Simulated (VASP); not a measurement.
# MgO in VASP: single point with PBE

Aim: the single point of MgO with PBE.

Program: VASP 6.6.1. These are calculated values, not measurements. Logs are shortened: lines on timing, memory, paths and dates and some standing lists are left out, and cuts for length are marked.

### 1 The cell of the first run

The cell holds a slab with vacuum, 6 atoms: a = 3.009 Å, b = 3.009 Å, c = 23.079 Å, α = 90.00°, β = 90.00°, γ = 120.00°.

### 2 Single point, PBE

File INCAR:

```
ALGO     = Normal         # electronic algorithm
DIPOL    = 0.5 0.5 0.305
EDIFF    = 1E-6           # SCF threshold, eV
ENCUT    = 520            # plane-wave cutoff, eV
GGA      = PE             # functional
GGA_COMPAT= False        
IDIPOL   = 3            
ISIF     = 2              # what is computed and relaxed
ISMEAR   = 0              # smearing method
LASPH    = True           # aspherical terms in the spheres
LCHARG   = True           # write CHGCAR
LDIPOL   = True         
LELF     = True           # ELF
LREAL    = False          # projectors in reciprocal space
LVACPOTAV= True         
LVHAR    = True         
LWAVE    = False          # write WAVECAR
NBANDS   = 21             # bands
NELM     = 120            # most SCF steps
NELMDL   = -8           
PREC     = Accurate       # precision mode
SIGMA    = 0.05           # smearing width, eV
```

File KPOINTS:

```
k-points
0
Gamma
  9 9 1
```

File POSCAR:

```
MgO
1.0
    3.0085896345      0.0000000000      0.0000000000
   -1.5042948172      2.6055150530      0.0000000000
    0.0000000000      0.0000000000     23.0789991983
O Mg
3 3
Direct
    0.3333333333      0.6666666667      0.1733177408
    0.0000000000      0.0000000000      0.2797566348
    0.6666666667      0.3333333333      0.3878522578
    0.6666666667      0.3333333333      0.2265371878
    0.3333333333      0.6666666667      0.3281901435
    0.0000000000      0.0000000000      0.4367173425
```

Potentials or basis: VASP PAW PBE potentials, release 64 (O, Mg).

Command:

```console
> cat potpaw_PBE.64/O/POTCAR potpaw_PBE.64/Mg/POTCAR > POTCAR
> mpirun -np 1 vasp_std > vasp.out
```

OUTCAR:

```text
EDIFF = 1E-6
   ENCUT = 520
   GGA = PE
   ISIF = 2
   ISMEAR = 0
   LASPH = True
   LREAL = False
   NELM = 120
   NELMDL = -8
   PREC = Accurate

 ion  position               nearest neighbor table
   1  0.333  0.667  0.173-   4 2.13   4 2.13   4 2.13
   2  0.000  0.000  0.280-   5 2.07   5 2.07   5 2.07   4 2.13   4 2.13   4 2.13
   3  0.667  0.333  0.388-   6 2.07   6 2.07   6 2.07   5 2.22   5 2.22   5 2.22
   4  0.667  0.333  0.227-   1 2.13   2 2.13   1 2.13   2 2.13   2 2.13   1 2.13   5 2.92   5 2.92
                             5 2.92
   5  0.333  0.667  0.328-   2 2.07   2 2.07   2 2.07   3 2.22   3 2.22   3 2.22   4 2.92   4 2.92
                             4 2.92   6 3.05   6 3.05   6 3.05
   6  0.000  0.000  0.437-   3 2.07   3 2.07   3 2.07   5 3.05   5 3.05   5 3.05

  LATTYP: Found a hexagonal cell.
 ALAT       =     3.0085896345
 C/A-ratio  =     7.6710359345

  Lattice vectors:

 A1 = (   3.0085896345,   0.0000000000,   0.0000000000)
 A2 = (  -1.5042948172,   2.6055150530,   0.0000000000)
 A3 = (   0.0000000000,   0.0000000000,  23.0789991983)

Analysis of symmetry for initial positions (statically):
=====================================================================
 Subroutine PRICEL returns:
 Original cell was already a primitive cell.

 Routine SETGRP: Setting up the symmetry group for a
 hexagonal supercell.

 Subroutine GETGRP returns: Found  6 space group operations
 (whereof  6 operations were pure point group operations)
 out of a pool of 24 trial point group operations.

The static configuration has the point symmetry C_3v.

Analysis of symmetry for dynamics (positions and initial velocities):
=====================================================================
 Subroutine PRICEL returns:
 Original cell was already a primitive cell.

 Routine SETGRP: Setting up the symmetry group for a
 hexagonal supercell.

 Subroutine GETGRP returns: Found  6 space group operations
 (whereof  6 operations were pure point group operations)
 out of a pool of 24 trial point group operations.

The dynamic configuration has the point symmetry C_3v.

 Subroutine INISYM returns: Found  6 space group operations
 (whereof  6 operations are pure point group operations),
 and found     1 'primitive' translations

----------------------------------------------------------------------------------------

                                     Primitive cell

  volume of cell :     180.9146

  direct lattice vectors                    reciprocal lattice vectors
     3.008589634  0.000000000  0.000000000     0.332381654  0.191900638  0.000000000
    -1.504294817  2.605515053  0.000000000     0.000000000  0.383801275  0.000000000
     0.000000000  0.000000000 23.078999198     0.000000000  0.000000000  0.043329435

  length of vectors
     3.008589634  3.008589634 23.078999198     0.383801275  0.383801275  0.043329435

  position of ions in fractional coordinates (direct lattice)
     0.333333333  0.666666667  0.173317741
     0.000000000  0.000000000  0.279756635
     0.666666667  0.333333333  0.387852258
     0.666666667  0.333333333  0.226537188
     0.333333333  0.666666667  0.328190144
     0.000000000  0.000000000  0.436717343

  ion indices of the primitive-cell ions
   primitive index   ion index
                 1           1
                 2           2
                 3           3
                 4           4
                 5           5
                 6           6

----------------------------------------------------------------------------------------

 KPOINTS: k-points

Automatic generation of k-mesh.
 Grid dimensions read from file:
 generate k-points for:    9    9    1

 Generating k-lattice:

  Cartesian coordinates                     Fractional coordinates (reciprocal lattice)
     0.036931295  0.021322293  0.000000000     0.111111111  0.000000000  0.000000000
     0.000000000  0.042644586  0.000000000     0.000000000  0.111111111  0.000000000
     0.000000000  0.000000000  0.043329435     0.000000000  0.000000000  1.000000000

  Length of vectors
     0.042644586  0.042644586  0.043329435

  Shift w.r.t. Gamma in fractional coordinates (k-lattice)
     0.000000000  0.000000000  0.000000000

 Subroutine IBZKPT returns following result:
 ===========================================

 Found     12 irreducible k-points:

 Following reciprocal coordinates:
            Coordinates               Weight
  0.000000  0.000000  0.000000      1.000000
  0.111111  0.000000  0.000000      6.000000
  0.222222 -0.000000  0.000000      6.000000
  0.333333  0.000000  0.000000      6.000000
  0.444444 -0.000000  0.000000      6.000000
  0.111111  0.111111  0.000000      6.000000
  0.222222  0.111111  0.000000     12.000000
  0.333333  0.111111  0.000000     12.000000
  0.444444  0.111111  0.000000      6.000000
  0.222222  0.222222  0.000000      6.000000
  0.333333  0.222222  0.000000     12.000000
  0.333333  0.333333  0.000000      2.000000
   k-points           NKPTS =     12   k-points in BZ     NKDIM =     12   number of bands    NBANDS=     21
   number of dos      NEDOS =    301   number of ions     NIONS =      6
   total plane-waves  NPLWV = 103680
   dimension x,y,z NGX =    24 NGY =   24 NGZ =  180
   dimension x,y,z NGXF=    48 NGYF=   48 NGZF=  360
   ions per type =               3   3
   NGX,Y,Z   is equivalent  to a cutoff of  13.26, 13.26, 12.97 a.u.
   NGXF,Y,Z  is equivalent  to a cutoff of  26.52, 26.52, 25.93 a.u.
 SYSTEM =  unknown system
   PREC   = accura    normal or accurate (medium, high low for compatibility)
   ISTART =      0    job   : 0-new  1-cont  2-samecut
   ICHARG =      2    charge: 1-file 2-atom 10-const
   ISPIN  =      1    spin polarized calculation?
   LNONCOLLINEAR =      F non collinear calculations
   LSORBIT =      F    spin-orbit coupling
   LASPH  =      T    aspherical Exc in radial PAW
   ENCUT  =  520.0 eV  38.22 Ry    6.18 a.u.   5.59  5.59 42.91*2*pi/ulx,y,z
   NELM   =    120;   NELMIN=  2; NELMDL= -8     # of ELM steps
   EDIFF  = 0.1E-05   stopping-criterion for ELM
   LREAL  =      F    real-space projection
   EDIFFG = 0.1E-04   stopping-criterion for IOM
   NSW    =      0    number of steps for IOM
   IBRION =     -1    ionic relax: 0-MD 1-quasi-New 2-CG
   NFREE  =      0    steps in history (QN), initial steepest desc. (CG)
   ISIF   =      2    stress and relaxation
   ISYM   =      2    0-nonsym 1-usesym 2-fastsym
   POTIM  = 0.5000    time-step for ionic-motion
   TEBEG  =    0.0;   TEEND  =   0.0 temperature during run
   PSTRESS=    0.0 pullay stress
   NELECT =      24.0000    total number of electrons
   NUPDOWN=      -1.0000    fix difference up-down
   EMIN   =  10.00;   EMAX   =-10.00  energy-range for DOS
   EFERMI =   0.00;   METHOD = LEGACY
   ISMEAR =     0;   SIGMA  =   0.05  broadening in eV -4-tet -1-fermi 0-gaus
   EFERMI_NEDOS =   21; number of points for ismear=-14 and -15
   IALGO  =     38    algorithm
   IMIX   =      4    mixing-type and parameters
     AMIX     =   0.40;   BMIX     =  1.00
     AMIX_MAG =   1.60;   BMIX_MAG =  1.00
  volume/ion in A,a.u.               =      30.15       203.48
  Fermi-wavevector in a.u.,A,eV,Ry     =   0.834938  1.577803  9.484907  0.697121
  Thomas-Fermi vector in A             =   1.948413
   LORBIT       =      0    0 simple, 1 ext, 2 COOP (PROOUT), +10 PAW based schemes
   GGA     = PE    functional components
   LHFCALC =     F    Hartree Fock is set to
   AEXX    =    0.0000 exact exchange contribution
   IVDW    =     0    specifies the selected vdW correction
   LEPSILON=     F    determine dielectric tensor
   LRPA    =     F    only Hartree local field effects (RPA)
 non-spin polarized calculation
 Gauss-broadening in eV      SIGMA  =   0.05
  energy-cutoff  :      520.00
  volume of cell :      180.91
 maximum number of plane-waves:      4908
 NGX is ok and might be reduce to    24

 dipolmoment           0.000000      0.000000      0.051612 electrons x Angstroem

 number of electron      24.0000003 magnetization

 dipolmoment           0.000000      0.000000     -0.237847 electrons x Angstroem

 Free energy of the ion-electron system (eV)
  ---------------------------------------------------
  ext. energy  EPLUGINS =         0.00000000
  ---------------------------------------------------
  free energy    TOTEN  =       -30.33166097 eV

  energy without entropy =      -30.32418166  energy(sigma->0) =      -30.32792131

 E-fermi :  -3.2726     XC(G=0):  -4.4096

 val. band max:       -3.2984644304   @ k =   0.2222   0.1111   0.0000
 cond. band min:      -3.2686763144   @ k =   0.3333   0.0000   0.0000
 fundamental gap:      0.0297881159
 Fermi energy:        -3.2725639472

 k-point     1 :       0.0000    0.0000    0.0000
  band No.  band energies     occupation
      1     -23.0856      2.00000
      2     -22.0280      2.00000
      3     -18.9855      2.00000
      4     -10.0549      2.00000
      5      -7.8387      2.00000
      6      -6.8054      2.00000
[... 13 lines left out ...]
     20       6.4409      0.00000
     21       6.7033      0.00000

 k-point     2 :       0.1111    0.0000    0.0000
  band No.  band energies     occupation
      1     -22.9973      2.00000
      2     -21.9535      2.00000
      3     -18.9245      2.00000
      4      -9.9106      2.00000
      5      -7.9550      2.00000
      6      -7.1389      2.00000
[... 13 lines left out ...]
     20       6.3243      0.00000
     21       6.8755      0.00000
[... 199 lines left out ...]
      5      -9.1539      2.00000
      6      -8.5824      2.00000
[... 13 lines left out ...]
     20       6.1523      0.00000
     21       6.8252      0.00000

 k-point    12 :       0.3333    0.3333    0.0000
  band No.  band energies     occupation
      1     -22.1513      2.00000
      2     -21.2335      2.00000
      3     -18.3481      2.00000
      4      -9.4477      2.00000
      5      -9.3072      2.00000
      6      -8.8889      2.00000
[... 13 lines left out ...]
     20       6.3070      0.00000
     21       7.6532      0.00000

------------------------ aborting loop because EDIFF is reached ----------------------------------------

  FORCE on cell =-STRESS in cart. coord.  units (eV):
  Direction    XX          YY          ZZ          XY          YZ          ZX
  --------------------------------------------------------------------------------------
  -------------------------------------------------------------------------------------
  Total        0.3589303      0.3589303     -0.3073281      0.0000000      0.0000000      0.0000000
  in kB        3.1786827      3.1786827     -2.7216946      0.0000000      0.0000000      0.0000000
  external PRESSURE =       1.2118902 kB  Pullay stress =       0.0000000 kB

 VOLUME and BASIS-vectors are now :
 -----------------------------------------------------------------------------
  energy-cutoff  :      520.00
  volume of cell :      180.91
      direct lattice vectors                 reciprocal lattice vectors
     3.008589634  0.000000000  0.000000000     0.332381654  0.191900638  0.000000000
    -1.504294817  2.605515053  0.000000000     0.000000000  0.383801275  0.000000000
     0.000000000  0.000000000 23.078999198     0.000000000  0.000000000  0.043329435

 POSITION                                       TOTAL-FORCE (eV/Angst)
 -----------------------------------------------------------------------------------
     -0.00000      1.73701      4.00000         0.000000     -0.000000      1.486729
      0.00000      0.00000      6.45650        -0.000000      0.000000      1.347725
      1.50429      0.86851      8.95124        -0.000000     -0.000000     -0.026463
      1.50429      0.86851      5.22825        -0.000000     -0.000000     -2.824330
     -0.00000      1.73701      7.57430        -0.000000     -0.000000      0.032405
      0.00000      0.00000     10.07900        -0.000000     -0.000000     -0.016066
 -----------------------------------------------------------------------------------
    total drift:                                0.000000      0.000000      0.000947

  FREE ENERGIE OF THE ION-ELECTRON SYSTEM (eV)
  ---------------------------------------------------
  free  energy   TOTEN  =       -30.3316609692 eV

  energy  without entropy=      -30.3241816572  energy(sigma->0) =      -30.32792131

 vacuum level on the upper side and lower side of the slab         1.264         6.755
```

It took 2.6 min on 1 thread of Intel Xeon (Emerald Rapids), shared host; peak memory 0.31 GiB.

What came out:

```yaml
Free_energy: -30.3317 eV
Largest_force: 2.824 eV/Å
Band_gap_on_the_k_mesh: zero (bands 12 and 13 overlap by 0.44 eV)
```

Forces in eV/Å, atoms in the order of the input:
```
O    0.000  0.000  1.487
O    0.000  0.000  1.348
O    0.000  0.000 -0.026
Mg   0.000  0.000 -2.824
Mg   0.000  0.000  0.032
Mg   0.000  0.000 -0.016
```

The gap in the log of VASP goes by the Fermi energy; the results here count the filled bands.